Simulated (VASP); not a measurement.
Wanted: the native input for a VASP 6.6.1 run.

```
Task                   : single point
Functional             : PBEsol
Potentials or basis    : VASP PAW PBE potentials, release 64 (Li_sv, Mn_pv, F)
Cutoff                 : 520 eV
k mesh                 : 2 × 2 × 2
Occupations            : fermi-dirac, width 0.05 eV
Spin                   : collinear spin, ferromagnetic start
Starting moments       : [0.0, 0.0, 0.0, 3.5, 3.5, 3.5, 3.5, 0.0, 0.0, 0.0, 0.0, 0.0, 0.0, 0.0, 0.0, 0.0, 0.0, 0.0, 0.0, 0.0, 0.0, 0.0, 0.0] μB
Dipole correction      : no
Further INCAR settings : LREAL = Auto; ALGO = Normal; EDIFF = 1e-06; NBANDS = 108
```

The structure of Li3Mn4F16 (a cell with a defect) lies in POSCAR:

```
Li3Mn4F16
1.0
   -6.5632270000      0.0000000000      0.0000000000
    0.0000000000     -6.2409840000      0.0000000000
   -0.3551800000      0.0000000000      6.2275120000
Li Mn F
3 4 16
Direct
   -0.0129682656      0.4699579425      0.0135527639
    0.0134106233      0.5575082391      0.4760488619
    0.4936701930      0.0701491944     -0.0322921899
    0.5221811034      0.5031578354      0.2638292789
    0.5159497987      0.5091985495      0.7523068603
    0.0019439958      0.0019868662      0.2554792347
   -0.0027123379      0.0228008917      0.7520178203
    0.0153817533      0.2845544869      0.2523961415
    0.0007034728      0.7120031072      0.2485583328
    0.3278627364      0.5100477745      0.5275140377
    0.6936443395      0.5161205348      0.0077559064
   -0.0265843686      0.3093582679      0.7598379578
   -0.0220471041      0.7315993760      0.7669354953
    0.3340252287      0.4882403160      0.9829286559
    0.7239885757      0.4630199340      0.4698987332
    0.5185631843      0.7661452104      0.2814125448
    0.4918489438      0.2138925528      0.2305415068
    0.8153169355     -0.0314854196      0.4786020485
    0.1608844722     -0.0044384027      0.0145804617
    0.5238152592      0.7836905206      0.7437962384
    0.5374479076      0.2446889785      0.7604802688
    0.8020673328      0.0342253722      1.0094882194
    0.1883254013     -0.0148854732      0.5303723220
```

These files were run (other wordings do the same):

INCAR

```
SYSTEM = Li3Mn4F16
PREC = Accurate
ENCUT = 520
EDIFF = 1E-6
ISMEAR = -1
SIGMA = 0.05
LREAL = Auto
LASPH = .True.
NELM = 150
ALGO = Normal
ISIF = 2
LWAVE = .False.
LCHARG = .False.
ISPIN = 2
MAGMOM = 0 0 0 3.5 3.5 3.5 3.5 0 0 0 0 0 0 0 0 0 0 0 0 0 0 0 0
LORBIT = 11
LMAXMIX = 4
GGA = PS
NBANDS = 108
LUSENCCL = .False.
```

KPOINTS

```
Automatic mesh
0
Gamma
  2 2 2
  0 0 0
```

Potentials or basis: VASP PAW PBE potentials, release 64 (Li_sv, Mn_pv, F).

Launch:

```bash
$ cat potpaw_PBE.64/Li_sv/POTCAR potpaw_PBE.64/Mn_pv/POTCAR potpaw_PBE.64/F/POTCAR > POTCAR
$ mpirun -np 1 vasp_std > vasp.out
```

It gave:

```
Largest force                                         : 3.889 eV/Å
Band gap on the k mesh                                : zero (filled and empty bands overlap)
Net moment                                            : 15.00 μB per cell
Site moments                                          : Li +0.00; Mn +3.34, +3.25, +3.44, +3.52; F +0.05, +0.03, +0.04, +0.02, +0.11, +0.07, +0.06, +0.09, +0.08 (each value once) μB
Valence electrons inside the program's atomic spheres : Li 2.06, 2.07 (each value once); Mn 11.64, 11.75, 11.62, 11.49; F 6.11, 6.12, 6.08, 6.10, 6.07, 6.09, 6.15, 6.06 (each value once)
```

Caveat: the k points lie up to 0.50 Å⁻¹ apart; the PAW data sets were made with another functional, which shifts forces and pressure a little; semilocal functionals often make such compounds metallic where correlation or magnetic order opens a gap, which also shifts bond lengths; the run started ferromagnetic, and an antiferromagnetic order may lie lower in energy.

Run time: 6.9 min on 1 × NVIDIA H100 80GB with 1 thread of Intel(R) Xeon(R) Platinum 8481C CPU @ 2.70GHz (Sapphire Rapids) (shared host), peak memory 1.5 GiB.
